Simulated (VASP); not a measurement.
# SiGe in VASP: notebook

Runs on SiGe. Level: PBE+D3(BJ). Tasks: single point.

Program: VASP 6.6.1. These are calculated values, not measurements. Logs are shortened: lines on timing, memory, paths and dates and some standing lists are left out, and cuts for length are marked.

### 1 The cell of the first run

The cell holds a slab with vacuum, 2 atoms: a = 4.027 Å, b = 4.027 Å, c = 28.000 Å, α = 90.00°, β = 90.00°, γ = 120.00°.

### 2 Single point, PBE+D3(BJ)

INCAR

```
ALGO     = Normal         # electronic algorithm
DIPOL    = 0.5 0.5 0.500
EDIFF    = 1E-6           # SCF threshold, eV
ENCUT    = 410            # plane-wave cutoff, eV
GGA      = PE             # functional
GGA_COMPAT= F            
IDIPOL   = 3            
ISIF     = 2              # what is computed and relaxed
ISMEAR   = 0              # smearing method
IVDW     = 12             # dispersion correction
LASPH    = T              # aspherical terms in the spheres
LCHARG   = F              # write CHGCAR
LDIPOL   = T            
LREAL    = F              # projectors in reciprocal space
LWAVE    = F              # write WAVECAR
NBANDS   = 16             # bands
NELM     = 120            # most SCF steps
NELMDL   = -8           
PREC     = Accurate       # precision mode
SIGMA    = 0.1            # smearing width, eV
```

KPOINTS

```
k-points
0
Gamma
  12 12 1
```

POSCAR

```
SiGe
1.0
    4.0270000000      0.0000000000      0.0000000000
   -2.0135000000      3.4874843011      0.0000000000
    0.0000000000      0.0000000000     28.0000000000
Si Ge
1 1
Direct
    0.3333333333      0.6666666667      0.5178571429
    0.6666666667      0.3333333333      0.4821428571
```

Potentials or basis: VASP PAW PBE potentials, release 64 (Si, Ge_d).

The run is started by

```console
> cat potpaw_PBE.64/Si/POTCAR potpaw_PBE.64/Ge_d/POTCAR > POTCAR
> mpirun -np 1 vasp_std > vasp.out
```

OUTCAR:

```text
EDIFF = 1E-6
   ENCUT = 410
   GGA = PE
   ISIF = 2
   ISMEAR = 0
   IVDW = 12
   LASPH = T
   LREAL = F
   NELM = 120
   NELMDL = -8
   PREC = Accurate
 IVDW          = 12

 ion  position               nearest neighbor table
   1  0.333  0.667  0.518-   2 2.53   2 2.53   2 2.53
   2  0.667  0.333  0.482-   1 2.53   1 2.53   1 2.53

  LATTYP: Found a hexagonal cell.
 ALAT       =     4.0270000000
 C/A-ratio  =     6.9530667991

  Lattice vectors:

 A1 = (   4.0270000000,   0.0000000000,   0.0000000000)
 A2 = (  -2.0135000000,   3.4874843011,   0.0000000000)
 A3 = (   0.0000000000,   0.0000000000,  28.0000000000)

Analysis of symmetry for initial positions (statically):
=====================================================================
 Subroutine PRICEL returns:
 Original cell was already a primitive cell.

 Routine SETGRP: Setting up the symmetry group for a
 hexagonal supercell.

 Subroutine GETGRP returns: Found  6 space group operations
 (whereof  6 operations were pure point group operations)
 out of a pool of 24 trial point group operations.

The static configuration has the point symmetry C_3v.

Analysis of symmetry for dynamics (positions and initial velocities):
=====================================================================
 Subroutine PRICEL returns:
 Original cell was already a primitive cell.

 Routine SETGRP: Setting up the symmetry group for a
 hexagonal supercell.

 Subroutine GETGRP returns: Found  6 space group operations
 (whereof  6 operations were pure point group operations)
 out of a pool of 24 trial point group operations.

The dynamic configuration has the point symmetry C_3v.

 Subroutine INISYM returns: Found  6 space group operations
 (whereof  6 operations are pure point group operations),
 and found     1 'primitive' translations

----------------------------------------------------------------------------------------

                                     Primitive cell

  volume of cell :     393.2348

  direct lattice vectors                    reciprocal lattice vectors
     4.027000000  0.000000000  0.000000000     0.248323814  0.143369821  0.000000000
    -2.013500000  3.487484301  0.000000000     0.000000000  0.286739642  0.000000000
     0.000000000  0.000000000 28.000000000     0.000000000  0.000000000  0.035714286

  length of vectors
     4.027000000  4.027000000 28.000000000     0.286739642  0.286739642  0.035714286

  position of ions in fractional coordinates (direct lattice)
     0.333333333  0.666666667  0.517857143
     0.666666667  0.333333333  0.482142857

  ion indices of the primitive-cell ions
   primitive index   ion index
                 1           1
                 2           2

----------------------------------------------------------------------------------------

 KPOINTS: k-points

Automatic generation of k-mesh.
 Grid dimensions read from file:
 generate k-points for:   12   12    1

 Generating k-lattice:

  Cartesian coordinates                     Fractional coordinates (reciprocal lattice)
     0.020693651  0.011947485  0.000000000     0.083333333  0.000000000  0.000000000
     0.000000000  0.023894970  0.000000000     0.000000000  0.083333333  0.000000000
     0.000000000  0.000000000  0.035714286     0.000000000  0.000000000  1.000000000

  Length of vectors
     0.023894970  0.023894970  0.035714286

  Shift w.r.t. Gamma in fractional coordinates (k-lattice)
     0.000000000  0.000000000  0.000000000

 Subroutine IBZKPT returns following result:
 ===========================================

 Found     19 irreducible k-points:

 Following reciprocal coordinates:
            Coordinates               Weight
  0.000000  0.000000  0.000000      1.000000
  0.083333  0.000000  0.000000      6.000000
  0.166667  0.000000  0.000000      6.000000
  0.250000  0.000000  0.000000      6.000000
  0.333333  0.000000  0.000000      6.000000
  0.416667  0.000000  0.000000      6.000000
[... 11 lines left out ...]
  0.333333  0.250000  0.000000     12.000000
  0.333333  0.333333  0.000000      2.000000
   k-points           NKPTS =     19   k-points in BZ     NKDIM =     19   number of bands    NBANDS=     16
   number of dos      NEDOS =    301   number of ions     NIONS =      2
   total plane-waves  NPLWV = 150528
   dimension x,y,z NGX =    28 NGY =   28 NGZ =  192
   dimension x,y,z NGXF=    56 NGYF=   56 NGZF=  384
   ions per type =               1   1
   NGX,Y,Z   is equivalent  to a cutoff of  11.56, 11.56, 11.40 a.u.
   NGXF,Y,Z  is equivalent  to a cutoff of  23.12, 23.12, 22.80 a.u.
 SYSTEM =  unknown system
   PREC   = accura    normal or accurate (medium, high low for compatibility)
   ISTART =      0    job   : 0-new  1-cont  2-samecut
   ICHARG =      2    charge: 1-file 2-atom 10-const
   ISPIN  =      1    spin polarized calculation?
   LNONCOLLINEAR =      F non collinear calculations
   LSORBIT =      F    spin-orbit coupling
   LASPH  =      T    aspherical Exc in radial PAW
   ENCUT  =  410.0 eV  30.13 Ry    5.49 a.u.   6.65  6.65 46.23*2*pi/ulx,y,z
   NELM   =    120;   NELMIN=  2; NELMDL= -8     # of ELM steps
   EDIFF  = 0.1E-05   stopping-criterion for ELM
   LREAL  =      F    real-space projection
   EDIFFG = 0.1E-04   stopping-criterion for IOM
   NSW    =      0    number of steps for IOM
   IBRION =     -1    ionic relax: 0-MD 1-quasi-New 2-CG
   NFREE  =      0    steps in history (QN), initial steepest desc. (CG)
   ISIF   =      2    stress and relaxation
   ISYM   =      2    0-nonsym 1-usesym 2-fastsym
   POTIM  = 0.5000    time-step for ionic-motion
   TEBEG  =    0.0;   TEEND  =   0.0 temperature during run
   PSTRESS=    0.0 pullay stress
   NELECT =      18.0000    total number of electrons
   NUPDOWN=      -1.0000    fix difference up-down
   EMIN   =  10.00;   EMAX   =-10.00  energy-range for DOS
   EFERMI =   0.00;   METHOD = LEGACY
   ISMEAR =     0;   SIGMA  =   0.10  broadening in eV -4-tet -1-fermi 0-gaus
   EFERMI_NEDOS =   21; number of points for ismear=-14 and -15
   IALGO  =     38    algorithm
   IMIX   =      4    mixing-type and parameters
     AMIX     =   0.40;   BMIX     =  1.00
     AMIX_MAG =   1.60;   BMIX_MAG =  1.00
  volume/ion in A,a.u.               =     196.62      1326.84
  Fermi-wavevector in a.u.,A,eV,Ry     =   0.585619  1.106659  4.666110  0.342949
  Thomas-Fermi vector in A             =   1.631779
   LORBIT       =      0    0 simple, 1 ext, 2 COOP (PROOUT), +10 PAW based schemes
   GGA     = PE    functional components
   LHFCALC =     F    Hartree Fock is set to
   AEXX    =    0.0000 exact exchange contribution
   IVDW    =    12    specifies the selected vdW correction
   LEPSILON=     F    determine dielectric tensor
   LRPA    =     F    only Hartree local field effects (RPA)
 non-spin polarized calculation
 Gauss-broadening in eV      SIGMA  =   0.10
  energy-cutoff  :      410.00
  volume of cell :      393.23
 maximum number of plane-waves:      7497
 NGX is ok and might be reduce to    28
   NGX = 13   NGY = 13   NGZ = 93

 dipolmoment           0.000000      0.000000     -0.000066 electrons x Angstroem

 number of electron      17.9999999 magnetization

 dipolmoment           0.000000      0.000000      0.010395 electrons x Angstroem

 Free energy of the ion-electron system (eV)
  ---------------------------------------------------
  ext. energy  EPLUGINS =         0.00000000
  ---------------------------------------------------
  free energy    TOTEN  =        -8.35255701 eV

  energy without entropy =       -8.34790552  energy(sigma->0) =       -8.35023126

 E-fermi :  -3.2942     XC(G=0):  -1.6365

 val. band max:       -3.3404804336   @ k =   0.0833   0.0000   0.0000
 cond. band min:      -3.2047795586   @ k =   0.3333   0.2500   0.0000
 fundamental gap:      0.1357008750
 Fermi energy:        -3.2942286866

 k-point     1 :       0.0000    0.0000    0.0000
  band No.  band energies     occupation
      1     -27.5055      2.00000
      2     -27.4761      2.00000
      3     -27.4761      2.00000
      4     -27.3911      2.00000
      5     -27.3911      2.00000
      6     -13.5068      2.00000
[... 8 lines left out ...]
     15       0.9814      0.00000
     16       1.2906      0.00000

 k-point     2 :       0.0833    0.0000    0.0000
  band No.  band energies     occupation
      1     -27.5052      2.00000
      2     -27.4763      2.00000
      3     -27.4761      2.00000
      4     -27.3911      2.00000
      5     -27.3907      2.00000
      6     -13.4338      2.00000
[... 8 lines left out ...]
     15       1.0679      0.00000
     16       1.3729      0.00000

 k-point     3 :       0.1667    0.0000    0.0000
  band No.  band energies     occupation
      1     -27.5046      2.00000
      2     -27.4768      2.00000
      3     -27.4762      2.00000
      4     -27.3912      2.00000
      5     -27.3895      2.00000
      6     -13.2168      2.00000
[... 8 lines left out ...]
     15       1.3423      0.00000
     16       1.6317      0.00000

 k-point     4 :       0.2500    0.0000    0.0000
  band No.  band energies     occupation
      1     -27.5037      2.00000
      2     -27.4775      2.00000
      3     -27.4764      2.00000
      4     -27.3913      2.00000
      5     -27.3880      2.00000
      6     -12.8639      2.00000
[... 8 lines left out ...]
     15       1.8705      0.00000
     16       2.2293      0.00000
[... 229 lines left out ...]
 k-point    17 :       0.2500    0.2500    0.0000
  band No.  band energies     occupation
      1     -27.5020      2.00000
      2     -27.4784      2.00000
      3     -27.4771      2.00000
      4     -27.3901      2.00000
      5     -27.3864      2.00000
      6     -11.7117      2.00000
[... 8 lines left out ...]
     15       3.0819      0.00000
     16       3.3538      0.00000

 k-point    18 :       0.3333    0.2500    0.0000
  band No.  band energies     occupation
      1     -27.5017      2.00000
      2     -27.4784      2.00000
      3     -27.4773      2.00000
      4     -27.3896      2.00000
      5     -27.3864      2.00000
      6     -11.2550      2.00000
[... 8 lines left out ...]
     15       3.7537      0.00000
     16       3.9419      0.00000

 k-point    19 :       0.3333    0.3333    0.0000
  band No.  band energies     occupation
      1     -27.5016      2.00000
      2     -27.4783      2.00000
      3     -27.4775      2.00000
      4     -27.3890      2.00000
      5     -27.3868      2.00000
      6     -11.0024      2.00000
[... 8 lines left out ...]
     15       3.5676      0.00000
     16       3.8708      0.00000

------------------------ aborting loop because EDIFF is reached ----------------------------------------

 vacuum level on the upper side and lower side of the slab       (xc-potential included)         0.057        -0.074

 Edisp (eV)   -0.32756

 E8    (eV) :    -0.1509

  FORCE on cell =-STRESS in cart. coord.  units (eV):
  Direction    XX          YY          ZZ          XY          YZ          ZX
  --------------------------------------------------------------------------------------
  -------------------------------------------------------------------------------------
  Total      -2.39658    -2.39658    -1.82405    -0.00000     0.00000    -0.00000
  in kB      -9.76453    -9.76453    -7.43184    -0.00000     0.00000    -0.00000
  external pressure =       -8.99 kB  Pullay stress =        0.00 kB

 VOLUME and BASIS-vectors are now :
 -----------------------------------------------------------------------------
  energy-cutoff  :      410.00
  volume of cell :      393.23
      direct lattice vectors                 reciprocal lattice vectors
     4.027000000  0.000000000  0.000000000     0.248323814  0.143369821  0.000000000
    -2.013500000  3.487484301  0.000000000     0.000000000  0.286739642  0.000000000
     0.000000000  0.000000000 28.000000000     0.000000000  0.000000000  0.035714286

 POSITION                                       TOTAL-FORCE (eV/Angst)
 -----------------------------------------------------------------------------------
     -0.00000      2.32499     14.50000        -0.000000      0.000000     -1.765828
      2.01350      1.16249     13.50000         0.000000     -0.000000      1.765828
 -----------------------------------------------------------------------------------
    total drift:                                0.000003     -0.000002      0.000657

  FREE ENERGIE OF THE ION-ELECTRON SYSTEM (eV)
  ---------------------------------------------------
  free  energy   TOTEN  =        -8.6801128313 eV

  energy  without entropy=       -8.6754613487  energy(sigma->0) =       -8.67778709

 vacuum level on the upper side and lower side of the slab         1.090         0.956
```

It took 2.4 min on 1 thread of Intel Xeon (Emerald Rapids), shared host; peak memory 0.42 GiB.

What came out:

```yaml
Free_energy: -8.6801 eV
Largest_force: 1.766 eV/Å
Band_gap_on_the_k_mesh: zero (bands 9 and 10 overlap by 0.42 eV)
Dispersion_energy_per_atom: -0.164 eV
```

Forces on the atoms (eV/Å):
```
Si   0.000  0.000 -1.766
Ge   0.000  0.000  1.766
```

Levels at points of the mesh, in eV from the Fermi level:
```csv
k point,band 7,band 8,band 9,band 10,band 11,band 12
"(0.00, 0.00, 0.00)",-3.84,0.10,0.10,1.38,1.68,3.75
"(0.50, 0.00, 0.00)",-6.43,-1.41,-1.31,0.20,2.09,4.53
```

### 3 Single point, PBE+D3(BJ)

This run uses another cell than the first one.

INCAR

```
SYSTEM = SiGe
ALGO = Normal ; DIPOL = 0.5 0.5 0.500
EDIFF = 1E-6 ; ENCUT = 410
GGA = PE ; GGA_COMPAT = .FALSE.
IDIPOL = 3 ; ISIF = 2
ISMEAR = 0 ; IVDW = 12
LASPH = .TRUE. ; LCHARG = .TRUE.
LDIPOL = .TRUE. ; LELF = .TRUE.
LREAL = .FALSE. ; LVACPOTAV = .TRUE.
LVHAR = .TRUE. ; LWAVE = .FALSE.
NBANDS = 16 ; NELM = 120
NELMDL = -8 ; PREC = Accurate
SIGMA = 0.1
```

KPOINTS

```
k-points
0
G
  12 12 1
  0 0 0
```

POSCAR

```
SiGe
1.0
    3.8760000000      0.0000000000      0.0000000000
   -1.9380000000      3.3567144651      0.0000000000
    0.0000000000      0.0000000000     28.0000000000
Si Ge
1 1
Direct
    0.3333333333      0.6666666667      0.5178571429
    0.6666666667      0.3333333333      0.4821428571
```

Potentials or basis: VASP PAW PBE potentials, release 64 (Si, Ge_d).

The run is started by

```console
> cat potpaw_PBE.64/Si/POTCAR potpaw_PBE.64/Ge_d/POTCAR > POTCAR
> mpirun -np 1 vasp_std > vasp.out
```

It took 3.7 min on 1 thread of Intel Xeon 8481C, shared host; peak memory 0.42 GiB.

The run converged. Its results:

* Free energy: -8.8025 eV
* Largest force: 1.494 eV/Å
* Band gap on the k mesh: zero (bands 9 and 10 overlap by 0.62 eV)
* Dispersion energy per atom: -0.176 eV
* Work function of the upper face: 4.30 eV
* Work function of the lower face: 4.18 eV

Forces on the atoms (eV/Å):
```
Si   0.000  0.000 -1.494
Ge   0.000  0.000  1.494
```

Levels at points of the mesh, in eV from the Fermi level:
| k point | band 6 | band 7 | band 8 | band 9 | band 10 | band 11 | band 12 | band 13 |
| --- | --- | --- | --- | --- | --- | --- | --- | --- |
| (0.00, 0.00, 0.00) | -10.73 | -4.00 | 0.23 | 0.23 | 1.20 | 2.37 | 3.98 | 3.99 |
| (0.50, 0.00, 0.00) | -8.57 | -6.64 | -1.55 | -1.37 | 0.10 | 2.20 | 4.51 | 5.95 |

### 4 Single point, PBE+D3(BJ)

This run uses another cell than the first one.

INCAR

```
ALGO = Normal
DIPOL = 0.5 0.5 0.500
EDIFF = 1E-6
ENCUT = 410
GGA = PE
GGA_COMPAT = False
IDIPOL = 3
ISIF = 2
ISMEAR = 0
IVDW = 12
LASPH = True
LCHARG = False
LDIPOL = True
LREAL = False
LWAVE = False
NBANDS = 16
NELM = 120
NELMDL = -8
PREC = Accurate
SIGMA = 0.1
```

KPOINTS

```
k-points
0
Gamma
  12 12 1
```

POSCAR

```
SiGe
1.0
    3.8250000000      0.0000000000      0.0000000000
   -1.9125000000      3.3125471695      0.0000000000
    0.0000000000      0.0000000000     28.0000000000
Si Ge
1 1
Direct
    0.3333333333      0.6666666667      0.5101964286
    0.6666666667      0.3333333333      0.4898035714
```

The run is started by

```console
> cat potpaw_PBE.64/Si/POTCAR potpaw_PBE.64/Ge_d/POTCAR > POTCAR
> mpirun -np 1 vasp_std > vasp.out
```

Wall time 2.5 min (1 thread of Intel Xeon 8481C, shared host); peak memory 0.42 GiB.

The run converged. Its results:

```
Free energy                : -9.0627 eV
Largest force              : 0.224 eV/Å
Band gap on the k mesh     : 0.02 eV
Dispersion energy per atom : -0.181 eV
```

Forces on the atoms (eV/Å):
```
Si   0.000  0.000  0.224
Ge   0.000  0.000 -0.224
```

Levels at points of the mesh, in eV from the valence-band top:
| k point | band 5 | band 6 | band 7 | band 8 | band 9 | band 10 | band 11 | band 12 | band 13 | band 14 |
| --- | --- | --- | --- | --- | --- | --- | --- | --- | --- | --- |
| (0.00, 0.00, 0.00) | -24.28 | -11.64 | -3.42 | -0.72 | -0.72 | 1.86 | 2.43 | 3.68 | 3.68 | 4.23 |
| (0.50, 0.00, 0.00) | -24.27 | -9.36 | -7.38 | -2.36 | -1.12 | 0.67 | 1.57 | 5.62 | 6.49 | 7.13 |

Caveat: semilocal functionals underestimate gaps, and a narrow one can read as zero.

### 5 Single point, PBE+D3(BJ)

This run uses another cell than the first one.

INCAR

```
PREC = Accurate ; ENCUT = 410
EDIFF = 1E-6 ; ISMEAR = 0
SIGMA = 0.1 ; LREAL = F
LASPH = T ; NELM = 120
ALGO = Normal ; ISIF = 2
LWAVE = F ; LCHARG = T
LDIPOL = T ; IDIPOL = 3
DIPOL = 0.5 0.5 0.500 ; GGA = PE
IVDW = 12 ; LELF = T
LVHAR = T ; LVACPOTAV = T
NBANDS = 16 ; GGA_COMPAT = F
NELMDL = -8
```

KPOINTS

```
regular mesh
0
Gamma
  12 12 1
```

POSCAR

```
SiGe
1.0
    3.8760000000      0.0000000000      0.0000000000
   -1.9380000000      3.3567144651      0.0000000000
    0.0000000000      0.0000000000     28.0000000000
Si Ge
1 1
Direct
    0.3333333333      0.6666666667      0.5076607143
    0.6666666667      0.3333333333      0.4923392857
```

The run is started by

```console
> cat potpaw_PBE.64/Si/POTCAR potpaw_PBE.64/Ge_d/POTCAR > POTCAR
> mpirun -np 1 vasp_std > vasp.out
```

It took 3.9 min on 1 thread of Intel Xeon (Emerald Rapids), shared host; peak memory 0.42 GiB.

Results (log left out):

| Quantity | Value |
| --- | --- |
| Free energy | -9.0636 eV |
| Largest force | 0.373 eV/Å |
| Band gap on the k mesh | 0.01 eV |
| Dispersion energy per atom | -0.176 eV |

Forces in eV/Å, atoms in the order of the input:
```
Si   0.000  0.000  0.373
Ge   0.000  0.000 -0.373
```

Levels at points of the mesh, in eV from the valence-band top:
| k point | band 7 | band 8 | band 9 | band 10 | band 11 | band 12 |
| --- | --- | --- | --- | --- | --- | --- |
| (0.00, 0.00, 0.00) | -3.31 | -1.17 | -1.17 | 1.22 | 2.68 | 3.34 |
| (0.50, 0.00, 0.00) | -7.61 | -2.73 | -1.08 | 0.71 | 1.16 | 5.75 |

Caveat: semilocal functionals underestimate gaps, and a narrow one can read as zero.

### 6 The runs side by side

| cell | gap on the mesh (eV) | largest force (eV/Å) |
| --- | --- | --- |
| a = 4.027, b = 4.027, c = 28.000 Å, angles 90.0, 90.0, 120.0°, 2 atoms, atomic positions A | none | 1.77 |
| a = 3.876, b = 3.876, c = 28.000 Å, angles 90.0, 90.0, 120.0°, 2 atoms, atomic positions A | none | 1.49 |
| a = 3.825, b = 3.825, c = 28.000 Å, angles 90.0, 90.0, 120.0°, 2 atoms, atomic positions B | 0.02 | 0.22 |
| a = 3.876, b = 3.876, c = 28.000 Å, angles 90.0, 90.0, 120.0°, 2 atoms, atomic positions C | 0.01 | 0.37 |

Alike in all rows: task single point; level PBE+D3(BJ); potentials or basis VASP PAW PBE potentials, release 64 (Si, Ge_d); no spin polarisation; k mesh 12 × 12 × 1; cutoff (eV) 410; smearing gaussian 0.1 eV.

Caveats: semilocal functionals underestimate gaps, and a narrow one can read as zero (at least some runs).

Total energies depend on the potentials used, so only differences within one code and one set of settings carry meaning.

The gap in the log of VASP goes by the Fermi energy; the results here count the filled bands.